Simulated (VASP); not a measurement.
# Cr (Im-3m) in VASP: a series of runs, part 2 of 2

VASP 6.6.1.

## Step 3: Single point, PBE

This run uses another cell than the first one, of 11.99 Å³/atom, 1.018 times its volume.

Input file INCAR:

```
PREC = Accurate
ENCUT = 520
EDIFF = 1E-7
ISMEAR = 0
SIGMA = 0.05
LREAL = F
LASPH = T
NELM = 100
ALGO = Fast
ISIF = 2
LWAVE = F
LCHARG = F
GGA = PE
NBANDS = 12
```

Input file KPOINTS:

```
regular mesh
0
Gamma
  22 22 22
```

Input file POSCAR:

```
Cr
1.0
   -1.4419500000      1.4419500000      1.4419500000
    1.4419500000     -1.4419500000      1.4419500000
    1.4419500000      1.4419500000     -1.4419500000
Cr
1
Direct
    0.0000000000      0.0000000000      0.0000000000
```

Potentials or basis: VASP PAW PBE potentials, release 64 (Cr_pv).

On the command line:

```sh
$ cat potpaw_PBE.64/Cr_pv/POTCAR > POTCAR
$ mpirun -np 1 vasp_std > vasp.out
```

Run time: 22 s. Hardware: 1 thread of Intel Xeon 6975P-C (Granite Rapids), shared host; peak memory 0.16 GiB.

Results (log left out):

| Property | Result |
| --- | --- |
| Free energy | -9.5009 eV |
| Pressure | -9.3 GPa |
| Band gap on the k mesh | zero (band 6 reaches 12.76 eV, above the bottom of band 7 at 9.58 eV) |

Levels at points of the mesh, in eV from the Fermi level:
```csv
k point,band 2,band 3,band 4,band 5,band 6,band 7,band 8,band 9,band 10,band 11
"(0.00, 0.00, 0.00)",-42.78,-42.78,-7.72,-0.87,-0.87,-0.87,1.09,1.09,7.08,22.01
"(0.50, 0.00, 0.00)",-43.04,-42.79,-4.25,-2.33,1.03,1.08,1.40,2.68,7.07,9.48
"(0.50, 0.50, 0.50)",-43.34,-43.34,-4.09,-4.09,2.31,2.31,2.31,7.08,10.28,10.28
```

Caveat: the run has no spin polarisation. Spin polarisation is off, so any magnetic state and its effect on volume and gap are missing.

## Step 4: Single point, PBE

Input file INCAR:

```
PREC = Accurate ; ENCUT = 520
EDIFF = 1E-7 ; ISMEAR = 0
SIGMA = 0.05 ; LREAL = False
LASPH = True ; NELM = 100
ALGO = Fast ; ISIF = 2
LWAVE = False ; LCHARG = False
GGA = PE ; NBANDS = 12
```

KPOINTS is that of step 3.

Input file POSCAR:

```
Cr
1.0
   -1.4428507987      1.4428507987      1.4428507987
    1.4428507987     -1.4428507987      1.4428507987
    1.4428507987      1.4428507987     -1.4428507987
Cr
1
Direct
    0.0000000000      0.0000000000      0.0000000000
```

Potentials or basis: VASP PAW PBE potentials, release 64 (Cr_pv).

On the command line:

```sh
$ cat potpaw_PBE.64/Cr_pv/POTCAR > POTCAR
$ mpirun -np 1 vasp_std > vasp.out
```

OUTCAR:

```text
PREC = Accurate
   ENCUT = 520
   EDIFF = 1E-7
   ISMEAR = 0
   LREAL = False
   LASPH = True
   NELM = 100
   ISIF = 2
   GGA = PE

 ion  position               nearest neighbor table
   1  0.000  0.000  0.000-

  LATTYP: Found a body centered cubic cell.
 ALAT       =     2.8857015974

  Lattice vectors:

 A1 = (  -1.4428507987,   1.4428507987,   1.4428507987)
 A2 = (   1.4428507987,  -1.4428507987,   1.4428507987)
 A3 = (   1.4428507987,   1.4428507987,  -1.4428507987)

Analysis of symmetry for initial positions (statically):
=====================================================================
 Subroutine PRICEL returns:
 Original cell was already a primitive cell.

 Routine SETGRP: Setting up the symmetry group for a
 body centered cubic supercell.

 Subroutine GETGRP returns: Found 48 space group operations
 (whereof 48 operations were pure point group operations)
 out of a pool of 48 trial point group operations.

The static configuration has the point symmetry O_h .

Analysis of symmetry for dynamics (positions and initial velocities):
=====================================================================
 Subroutine PRICEL returns:
[... 161 lines left out ...]
 Fermi energy:        10.4188855372

 k-point     1 :       0.0000    0.0000    0.0000
  band No.  band energies     occupation
      1     -32.3640      2.00000
      2     -32.3640      2.00000
      3     -32.3640      2.00000
      4       2.7074      2.00000
      5       9.5528      2.00000
      6       9.5528      2.00000
      7       9.5528      2.00000
      8      11.5041      0.00000
      9      11.5041      0.00000
     10      17.4968      0.00000
     11      32.4136      0.00000
     12      32.4136      0.00000
[... 331 lines left out ...]
 k-point    24 :       0.1364    0.0909    0.0000
  band No.  band energies     occupation
      1     -32.6427      2.00000
      2     -32.4365      2.00000
      3     -32.3853      2.00000
      4       4.2469      2.00000
      5       9.0882      2.00000
      6       9.2115      2.00000
      7      10.6575      0.00000
      8      11.0832      0.00000
      9      11.6250      0.00000
     10      17.4965      0.00000
     11      29.0691      0.00000
     12      30.4124      0.00000

 [... further k-points ...]
[... 5 lines left out ...]
  --------------------------------------------------------------------------------------
  -------------------------------------------------------------------------------------
  Total       -0.7282304     -0.7282304     -0.7282304     -0.0000000     -0.0000000      0.0000000
  in kB      -97.1080296    -97.1080296    -97.1080296     -0.0000000     -0.0000000      0.0000000
  external PRESSURE =     -97.1080296 kB  Pullay stress =       0.0000000 kB

 VOLUME and BASIS-vectors are now :
 -----------------------------------------------------------------------------
  energy-cutoff  :      520.00
  volume of cell :       12.02
      direct lattice vectors                 reciprocal lattice vectors
    -1.442850799  1.442850799  1.442850799     0.000000000  0.346536177  0.346536177
     1.442850799 -1.442850799  1.442850799     0.346536177  0.000000000  0.346536177
     1.442850799  1.442850799 -1.442850799     0.346536177  0.346536177  0.000000000

 POSITION                                       TOTAL-FORCE (eV/Angst)
 -----------------------------------------------------------------------------------
      0.00000      0.00000      0.00000        -0.000000     -0.000000     -0.000000
 -----------------------------------------------------------------------------------
    total drift:                                0.000000     -0.000000      0.000000

  FREE ENERGIE OF THE ION-ELECTRON SYSTEM (eV)
  ---------------------------------------------------
  free  energy   TOTEN  =        -9.4996092493 eV

  energy  without entropy=       -9.4984203263  energy(sigma->0) =       -9.49901479
```

OSZICAR:

```text
N       E                     dE             d eps       ncg     rms          rms(c)
DAV:   1     0.804711679225E+02    0.80471E+02   -0.70651E+03  7908   0.118E+03
DAV:   2    -0.999852054151E+01   -0.90470E+02   -0.87200E+02  8020   0.296E+02
DAV:   3    -0.112277187777E+02   -0.12292E+01   -0.12225E+01  8728   0.415E+01
DAV:   4    -0.112344688571E+02   -0.67501E-02   -0.67498E-02  8420   0.308E+00
DAV:   5    -0.112345528878E+02   -0.84031E-04   -0.84031E-04  8576   0.315E-01    0.124E+01
RMM:   6    -0.952483447629E+01    0.17097E+01   -0.44616E+00  8385   0.249E+01    0.212E+00
RMM:   7    -0.950930632709E+01    0.15528E-01   -0.77828E-02  8765   0.339E+00    0.112E+00
RMM:   8    -0.950037719546E+01    0.89291E-02   -0.10954E-02  9046   0.109E+00    0.252E-01
RMM:   9    -0.949959655981E+01    0.78064E-03   -0.24805E-03  8968   0.636E-01    0.393E-02
RMM:  10    -0.949961414641E+01   -0.17587E-04   -0.16170E-04  9259   0.190E-01    0.129E-02
RMM:  11    -0.949960863240E+01    0.55140E-05   -0.19518E-05  9549   0.649E-02    0.389E-03
RMM:  12    -0.949960886006E+01   -0.22765E-06   -0.36933E-06  9397   0.270E-02    0.214E-03
RMM:  13    -0.949960917076E+01   -0.31070E-06   -0.76991E-07  7282   0.134E-02    0.727E-04
RMM:  14    -0.949960924934E+01   -0.78584E-07   -0.28030E-07  5846   0.655E-03
   1 F= -.94996092E+01 E0= -.94990148E+01  d E =-.118892E-02
```

It took 21 s on 1 thread of Intel Xeon 6975P-C (Granite Rapids), shared host; peak memory 0.16 GiB.

What came out:

| Item | Value |
| --- | --- |
| Free energy | -9.4996 eV |
| Pressure | -9.7 GPa |
| Band gap on the k mesh | zero (band 6 reaches 12.72 eV, above the bottom of band 7 at 9.55 eV) |

Caveat: the run has no spin polarisation. Spin polarisation is off, so any magnetic state and its effect on volume and gap are missing.

## Step 5: Summary

| cell | further INCAR settings | gap on the mesh (eV) | pressure (GPa) |
| --- | --- | --- | --- |
| a = 2.483 Å, angles 109.5°, 1 atom | ALGO = Fast; EDIFF = 1e-06; NBANDS = 12 | none | -5.1 |
| a = 2.498 Å, angles 109.5°, 1 atom | ALGO = Fast; EDIFF = 1e-07; NBANDS = 12 | none | -9.3 |
| a = 2.499 Å, angles 109.5°, 1 atom | ALGO = Fast; EDIFF = 1e-07; NBANDS = 12 | none | -9.7 |

Alike in all rows: task single point; level PBE; potentials or basis VASP PAW PBE potentials, release 64 (Cr_pv); no spin polarisation; k mesh 22 × 22 × 22; cutoff (eV) 520; smearing gaussian 0.05 eV.

Caveats: the run has no spin polarisation.

Total energies depend on the potentials used, so only differences within one code and one set of settings carry meaning.
